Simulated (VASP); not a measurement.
Set up this calculation in VASP 6.6.1, as the native input.

* Task: single point
* Functional: PBE
* Potentials or basis: VASP PAW PBE potentials, release 64 (Ga_d, O)
* Cutoff: 600 eV
* k mesh: 6 × 6 × 6
* Occupations: gaussian, width 0.1 eV
* Spin: no spin polarisation
* Dipole correction: no
* Further INCAR settings: ALGO = Normal; EDIFF = 1e-06; NBANDS = 55

The structure of Ga2O3 lies in POSCAR:

```
Ga2O3
1.0
    2.5278281322      1.4594422526      4.5436743828
   -2.5278281322      1.4594422526      4.5436743828
    0.0000000000     -2.9188845052      4.5436743828
Ga O
4 6
Direct
    0.3559105624      0.3559105624      0.3559105624
    0.1440894376      0.1440894376      0.1440894376
    0.6440894376      0.6440894376      0.6440894376
    0.8559105624      0.8559105624      0.8559105624
    0.5530765576      0.9469234424      0.2500000000
    0.2500000000      0.5530765576      0.9469234424
    0.9469234424      0.2500000000      0.5530765576
    0.4469234424      0.0530765576      0.7500000000
    0.7500000000      0.4469234424      0.0530765576
    0.0530765576      0.7500000000      0.4469234424
```

The input as run:

INCAR

```
PREC = Accurate ; ENCUT = 600
EDIFF = 1E-6 ; ISMEAR = 0
SIGMA = 0.1 ; LREAL = F
LASPH = T ; NELM = 120
ALGO = Normal ; ISIF = 2
LWAVE = F ; LCHARG = F
GGA = PE ; NBANDS = 55
GGA_COMPAT = F
```

KPOINTS

```
Automatic mesh
0
Gamma
  6 6 6
```

Potentials or basis: VASP PAW PBE potentials, release 64 (Ga_d, O).

Run with:

```sh
$ cat potpaw_PBE.64/Ga_d/POTCAR potpaw_PBE.64/O/POTCAR > POTCAR
$ mpirun -np 1 vasp_std > vasp.out
```

Results of the run:

The pressure is 0.8 GPa and the band gap on the k mesh is 2.40 eV (least direct gap 2.63 eV).

Run time: 6.9 min on 1 thread of Oxide Virtual Turin-like Processor, with other jobs on the host, peak memory 0.37 GiB.
